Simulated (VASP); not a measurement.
Wanted: the native input for a VASP 6.6.1 run.

| Property | Result |
| --- | --- |
| Task | relaxation of cell and atoms |
| Functional | r2SCAN |
| Potentials or basis | VASP PAW PBE potentials, release 64 (Cu, I) |
| Cutoff | 600 eV |
| k mesh | 6 × 6 × 6 |
| Occupations | gaussian, width 0.01 eV |
| Spin | no spin polarisation |
| Target pressure | 1 GPa |
| Dipole correction | no |
| Further INCAR settings | ALGO = Normal; EDIFF = 1e-06; IBRION = 2; EDIFFG = -0.002; NSW = 100; ISIF = 3 |

Crystal: CuI.

```
CELL_PARAMETERS angstrom
0.00000 3.01169 3.01169
3.01169 0.00000 3.01169
3.01169 3.01169 0.00000
ATOMIC_POSITIONS crystal
Cu 0.75000 0.75000 0.75000
I 0.00000 0.00000 0.00000
```

One way to write it, as run:

POSCAR

```
CuI
1.0
    0.0000000000      3.0116922592      3.0116922592
    3.0116922592      0.0000000000      3.0116922592
    3.0116922592      3.0116922592      0.0000000000
Cu I
1 1
Direct
    0.7500000000      0.7500000000      0.7500000000
    0.0000000000      0.0000000000      0.0000000000
```

INCAR.step1

```
SYSTEM = CuI
  PREC = Accurate
  ENCUT = 600
  ISMEAR = 0
  SIGMA = 0.01
  LREAL = .FALSE.
  LASPH = .TRUE.
  NELM = 60
  GGA = PE
  ALGO = Normal
  EDIFF = 1E-4
  LWAVE = .TRUE.
  LCHARG = .FALSE.
```

INCAR.step2

```
SYSTEM = CuI
  PREC = Accurate
  ENCUT = 600
  EDIFF = 1E-6
  ISMEAR = 0
  SIGMA = 0.01
  LREAL = .FALSE.
  LASPH = .TRUE.
  NELM = 60
  ALGO = Normal
  ISIF = 3
  LWAVE = .FALSE.
  LCHARG = .FALSE.
  METAGGA = R2SCAN
  LMIXTAU = .TRUE.
  IBRION = 2
  NSW = 100
  EDIFFG = -0.002
  PSTRESS = 10.0
  ISTART = 1
```

KPOINTS

```
Automatic mesh
0
G
  6 6 6
  0 0 0
```

Potentials or basis: VASP PAW PBE potentials, release 64 (Cu, I).

Launch:

```console
$ cat potpaw_PBE.64/Cu/POTCAR potpaw_PBE.64/I/POTCAR > POTCAR
$ cp INCAR.step1 INCAR
$ mpirun -np 1 vasp_std > vasp.out
$ cp INCAR.step2 INCAR
$ mpirun -np 1 vasp_std > vasp.out
```

Results of the run:

| Property | Result |
| --- | --- |
| Relaxed volume | 26.72 Å³/atom |
| Relaxed cell | a = 4.228 Å, b = 4.228 Å, c = 4.228 Å, α = 60.00°, β = 60.00°, γ = 60.00° |
| Space group after relaxing (to 0.1 Å) | F-43m (No. 216) |
| Energy change on relaxing (the run minimises the enthalpy) | +1.8 meV/atom |
| Ionic steps | 11 |
| Pressure after relaxing | 1.0 GPa |
| Band gap on the k mesh | 1.74 eV |

Caveat: the cell is relaxed towards a set pressure, so the run minimises the enthalpy, not the energy; the PAW data sets were made with another functional, which shifts forces and pressure a little; spin-orbit coupling is left out, which moves the levels of the heavy elements.

Run time: 4.1 min on 1 thread of Intel(R) Xeon(R) Platinum 8259CL CPU @ 2.50GHz (Skylake/Cascade Lake) (shared host), peak memory 0.23 GiB.
